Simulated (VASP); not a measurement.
Set up this calculation in VASP 6.6.1, as the native input.

* Task: single point
* Functional: PBE
* Potentials or basis: VASP PAW PBE potentials, release 64 (B, As)
* Cutoff: 520 eV
* k mesh: 6 × 6 × 6
* Occupations: gaussian, width 0.01 eV
* Spin: no spin polarisation
* Dipole correction: no
* Further INCAR settings: ALGO = Normal; EDIFF = 1e-06; NBANDS = 11

The structure of BAs lies in POSCAR:

```
BAs
1.0
    0.0389016854      2.3829319374      2.3829319374
    2.3829319374      0.0389016854      2.3829319374
    2.3829319374      2.3829319374      0.0389016854
B As
1 1
Direct
    0.0007143549      0.0007143549      0.0007143549
    0.2492856451      0.2492856451      0.2492856451
```

This cell differs from its parent crystal: epitaxial 111 strain -2.0%.

One way to write it, as run:

INCAR

```
  PREC = Accurate
  ENCUT = 520
  EDIFF = 1E-6
  ISMEAR = 0
  SIGMA = 0.01
  LREAL = False
  LASPH = True
  NELM = 100
  ALGO = Normal
  ISIF = 2
  LWAVE = False
  LCHARG = False
  GGA = PE
  NBANDS = 11
```

KPOINTS

```
Automatic mesh
0
Gamma
  6 6 6
```

Potentials or basis: VASP PAW PBE potentials, release 64 (B, As).

Launch:

```sh
$ cat potpaw_PBE.64/B/POTCAR potpaw_PBE.64/As/POTCAR > POTCAR
$ mpirun -np 1 vasp_std > vasp.out
```

It gave:

```
Pressure               : 8.5 GPa
Largest force          : 0.027 eV/Å
Band gap on the k mesh : 1.15 eV, indirect (least direct gap 2.92 eV)
```

Caveat: the cell differs from its parent crystal (epitaxial 111 strain -2.0%).

Run time: 11 s on 1 thread of Intel Xeon 8259CL, on a shared host, peak memory 0.16 GiB.
